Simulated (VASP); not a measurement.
Runs of VASP 6.6.1 on Fe2O5 (cubic X2O5 type). The structure is that of space group Pn-3m (No. 224), or close to it. The cells are those of the table. 

```tsv
cell	gap on the mesh (eV)	pressure (GPa)
a = 4.973 Å, 14 atoms	none	(b)
a = 4.811 Å, 14 atoms	none	9.8
a = 4.844 Å, 14 atoms	none	4.7
a = 4.941 Å, 14 atoms	none	-7.5
a = 4.877 Å, 14 atoms	none	(a)
a = 4.909 Å, 14 atoms	none	-3.9
```

Alike in all rows: task single point; level PBE; potentials or basis VASP PAW PBE potentials, release 64 (Fe, O); no spin polarisation; k mesh 11 × 11 × 11; cutoff (eV) 520; smearing fermi-dirac 0.0612256 eV.

Fill in the values left out.

(a) 0.2; (b) -10.7.

Caveats: the run has no spin polarisation; semilocal functionals often make such compounds metallic where correlation or magnetic order opens a gap, which also shifts bond lengths.

A gap of «none» marks levels without a gap at the run's occupations.

Time and hardware: 6 timed runs behind this (PBE single point; inputs of 14 atoms) took 4.8 to 27 min of wall time each (median 12 min), on one MPI rank of various AMD EPYC and Intel Xeon processors. Launch command: `mpirun -np 1 vasp_std > vasp.out`. The hosts were shared, so the times are rough.
